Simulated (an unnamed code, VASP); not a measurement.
# CuH3 in VASP and in the unnamed code

INCAR

```
SYSTEM = CuH3
PREC     = Accurate       ! precision mode
ENCUT    = 600            ! plane-wave cutoff, eV
EDIFF    = 1E-6           ! SCF threshold, eV
ISMEAR   = 0              ! smearing method
SIGMA    = 0.1            ! smearing width, eV
LREAL    = .FALSE.        ! projectors in reciprocal space
LASPH    = .TRUE.         ! aspherical terms in the spheres
NELM     = 80             ! most SCF steps
ALGO     = Normal         ! electronic algorithm
ISIF     = 3              ! what is computed and relaxed
LWAVE    = .FALSE.        ! write WAVECAR
LCHARG   = .FALSE.        ! write CHGCAR
GGA      = PE             ! functional
IBRION   = 2              ! ionic algorithm
NSW      = 90             ! ionic steps
EDIFFG   = -0.04          ! ionic threshold
```

Contents of KPOINTS:

```
Automatic mesh
0
G
  6 6 6
  0 0 0
```

File POSCAR:

```
CuH3
1.0
   -2.2298915700      2.2298915700      2.2298915700
    2.2298915700     -2.2298915700      2.2298915700
    2.2298915700      2.2298915700     -2.2298915700
Cu H
1 3
Direct
    0.0000000000      0.0000000000      0.0000000000
    0.0000000000      0.5000000000      0.5000000000
    0.5000000000      0.0000000000      0.5000000000
    0.5000000000      0.5000000000      0.0000000000
```

Input for the unnamed code:

```yaml
crystal:
  lattice:
    - [-2.22989157, 2.22989157, 2.22989157]
    - [2.22989157, -2.22989157, 2.22989157]
    - [2.22989157, 2.22989157, -2.22989157]
  atoms:
    - { symbol: Cu, position: [0.0, 0.0, 0.0] }
    - { symbol: H, position: [0.0, 0.5, 0.5] }
    - { symbol: H, position: [0.5, 0.0, 0.5] }
    - { symbol: H, position: [0.5, 0.5, 0.0] }
basis:
  ecutwfc: 420
kpoints:
  mp_grid: { grid: [6, 6, 6] }
hamiltonian:
  xc: pbe
scf:
  occupations: { method: gaussian, width: 0.1 }
  lower_state_search: "off"
output:
  forces: true
  stress: true
  eigenvalues: true
relax:
  adjacent_minimum: "off"
  f_tol: 0.04
  max_steps: 70
  cell: { stress_tol: 0.4 }
```

Alike in both runs: task relaxation of cell and atoms; functional PBE; k mesh 6 × 6 × 6; occupations gaussian, width 0.1 eV; no spin polarisation.

|  | VASP | unnamed code |
| --- | --- | --- |
| version | VASP 6.6.1 | unnamed code |
| potentials or method | VASP PAW PBE potentials, release 64 (Cu, H), cutoff 600 eV | scalar-relativistic, plane waves, PAW |
| valence electrons in the cell | 14 | 22 |

|  | VASP | unnamed code | unnamed code less VASP |
| --- | --- | --- | --- |
| gap on the k mesh at the Fermi level, each at its own relaxed structure (eV) | none | none | - |
| relaxed volume (Å³/atom) | 6.01 | 5.98 | -0.029 |
| relaxed cell length with the largest relative difference (Å) | 3.149 | 3.143 | -0.0051 |

A gap of «none» marks a metal or a gap that the smearing closes. VASP's potentials hold 14 valence electrons a cell and the unnamed code's 22, so a difference there can come from the potentials and not from the codes.

Noted on VASP's run: the volume moved by over 15 %.

How long it took:

- unnamed code: 6 s of wall time on 1 thread of an Arm Neoverse V1, started by `dft run input.yaml --threads 1 --pin off --max-ram 2048MiB --backend cpu --events-out ev --progress --plain --runs-dir out`.

Each run was timed once on a host shared with other jobs, which can slow it. The unnamed code's time covers its whole relaxation, of 6 steps. The unnamed code was a development build. These times show the scale of the cost.
